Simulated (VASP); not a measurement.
SnO: relaxation of cell and atoms with r2SCAN+rVV10

SnO:

```
Sn O
1.0
     3.83536    0.00000    0.00000
     0.00000    3.83536    0.00000
     0.00000    0.00000    4.76303
Sn O
2 2
Direct
  0.00000 0.50000 0.24346
  0.50000 0.00000 0.75654
  0.50000 0.50000 0.00000
  0.00000 0.00000 0.00000
```

```json
{
  "Program": "VASP 6.6.1",
  "Task": "relaxation of cell and atoms",
  "Functional": "r2SCAN",
  "Dispersion": "rVV10",
  "Potentials or basis": "VASP PAW PBE potentials, release 64 (Sn_d, O)",
  "Cutoff": "600 eV",
  "k mesh": "6 × 6 × 6",
  "Occupations": "fermi-dirac, width 0.02 eV",
  "Spin": "no spin polarisation",
  "Dipole correction": "no",
  "Further INCAR settings": "ALGO = Normal; EDIFF = 1e-06; IBRION = 2; EDIFFG = -0.005; NSW = 80; ISIF = 3"
}
```

```
Relaxed volume                        : 17.12 Å³/atom
Relaxed cell                          : a = 3.797 Å, b = 3.797 Å, c = 4.750 Å, α = 90.00°, β = 90.00°, γ = 90.00°
Space group after relaxing (to 0.1 Å) : P4/nmm (No. 129)
Energy gained by relaxing             : 3.9 meV/atom
Ionic steps                           : 9
Pressure after relaxing               : 0.0 GPa
Largest force after relaxing          : 0.005 eV/Å
Band gap on the k mesh                : zero (bands 20 and 21 overlap by 0.04 eV)
```

Forces in eV/Å, atoms in the order of the input:
```
Sn   0.000  0.000  0.005
Sn   0.000  0.000 -0.005
O    0.000  0.000  0.000
O    0.000  0.000  0.000
```

The path:
```
step  energy change (eV)  largest force (eV/Å)  pressure (GPa)  volume (Å³)
   1              0.0000                0.3738           -2.58        70.06
   2              0.0036                0.5744            2.95        67.24
   3             -0.0148                0.0597           -0.09        68.70
   4             -0.0148                0.0708           -0.01        68.67
   5             -0.0154                0.0393            0.01        68.56
   6             -0.0156                0.0136            0.05        68.46
   7             -0.0156                0.0099            0.07        68.45
   8             -0.0156                0.0141           -0.08        68.53
   9             -0.0156                0.0047            0.00        68.48
```

Final structure:
```
CELL_PARAMETERS angstrom
3.79667 0.00000 0.00000
0.00000 3.79667 0.00000
0.00000 0.00000 4.75048
ATOMIC_POSITIONS crystal
Sn 0.00000 0.50000 0.24260
Sn 0.50000 0.00000 0.75740
O 0.50000 0.50000 0.00000
O 0.00000 0.00000 0.00000
```

Levels at points of the mesh, in eV from the Fermi level:
| k point | band 18 | band 19 | band 20 | band 21 | band 22 | band 23 |
| --- | --- | --- | --- | --- | --- | --- |
| (0.00, 0.00, 0.00) | -3.60 | -3.60 | 0.04 | 2.51 | 4.72 | 4.72 |
| (0.50, 0.00, 0.00) | -5.31 | -3.08 | -3.08 | 3.58 | 3.58 | 6.14 |
| (0.50, 0.50, 0.00) | -2.92 | -2.14 | -2.14 | 0.00 | 0.00 | 4.75 |
| (0.00, 0.00, 0.50) | -3.61 | -2.91 | -2.57 | 1.98 | 2.94 | 2.94 |
| (0.50, 0.00, 0.50) | -5.27 | -2.03 | -2.03 | 2.89 | 2.89 | 5.58 |
| (0.50, 0.50, 0.50) | -3.03 | -2.92 | -2.92 | 2.37 | 2.37 | 4.56 |

Run time: 57 min on 1 thread of AMD EPYC 9755 128-Core Processor, with other jobs on the host, peak memory 0.37 GiB.

Caveat: semilocal functionals underestimate gaps, and a narrow one can read as zero; the PAW data sets were made with another functional, which shifts forces and pressure a little; spin-orbit coupling is left out, which moves the levels of the heavy elements.
